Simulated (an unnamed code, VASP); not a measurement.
## One calculation of TiH, two programs

File INCAR:

```
SYSTEM = TiH
  ALGO = Normal
  EDIFF = 1E-6
  ENCUT = 500
  GGA = PS
  GGA_COMPAT = .False.
  ISIF = 2
  ISMEAR = 1
  LASPH = .True.
  LCHARG = .True.
  LELF = .True.
  LREAL = .False.
  LVHAR = .True.
  LWAVE = .False.
  NBANDS = 21
  NELM = 120
  PREC = Accurate
  SIGMA = 0.1
```

Contents of KPOINTS:

```
k-points
0
Gamma
  5 5 4
  0 0 0
```

File POSCAR:

```
TiH
1.0
    2.9474900000      0.0000000000      0.0000000000
    0.0000000000      2.9474900000      0.0000000000
    0.0000000000      0.0000000000      4.5681400000
Ti H
2 2
Direct
    0.5308100000      0.0181700000      0.4791945374
    0.9962100000      0.5131300000      0.0159000000
    0.0089300000      0.9767900000      0.2512800000
    0.0058400000      0.9969000000      0.7335500000
```

Input for the unnamed code:

```yaml
crystal:
  lattice:
    - [2.94749, 0.0, 0.0]
    - [0.0, 2.94749, 0.0]
    - [0.0, 0.0, 4.56814]
  atoms:
    - { symbol: Ti, position: [0.53081, 0.01817, 0.4791945373828298] }
    - { symbol: Ti, position: [0.99621, 0.51313, 0.0159] }
    - { symbol: H, position: [0.00893, 0.97679, 0.25128] }
    - { symbol: H, position: [0.00584, 0.9969, 0.73355] }
basis:
  ecutwfc: 540.0
  xc_grid: 2
kpoints:
  mp_grid:
    grid: [5, 5, 4]
hamiltonian:
  xc: pbesol
scf:
  convergence:
    dr2_threshold: 1.0e-09
  occupations:
    method: methfessel_paxton
    width: 0.1
output:
  forces: true
  stress: true
```

Alike in both runs: task single point; functional PBEsol; k mesh 5 × 5 × 4; occupations methfessel-paxton of order 1, width 0.1 eV; no spin polarisation.

```csv
,VASP,unnamed code
version,VASP 6.6.1,unnamed code
potentials or method,"VASP PAW PBE potentials, release 64 (Ti_sv, H), cutoff 500 eV","plane waves, PAW"
valence electrons in the cell,26,26
```

The unnamed code gave:

```
pressure (GPa)                                                : -1.6
traceless stress, the component that is largest in VASP (GPa) : 2.53
rms of the force components (eV/Å)                            : 0.634
```

Which values does VASP return?

Pressure (GPa): -1.7; traceless stress, the component that is largest in VASP (GPa): 2.53; rms of the force components (eV/Å): 0.634.

VASP's potentials were made for PBE, not for PBEsol. Atom by atom the forces differ by 0.001 eV/Å (rms over components). The unnamed code's warnings: stress scf threshold loose.

The k mesh is coarse, so the values compare programs but aren't converged.
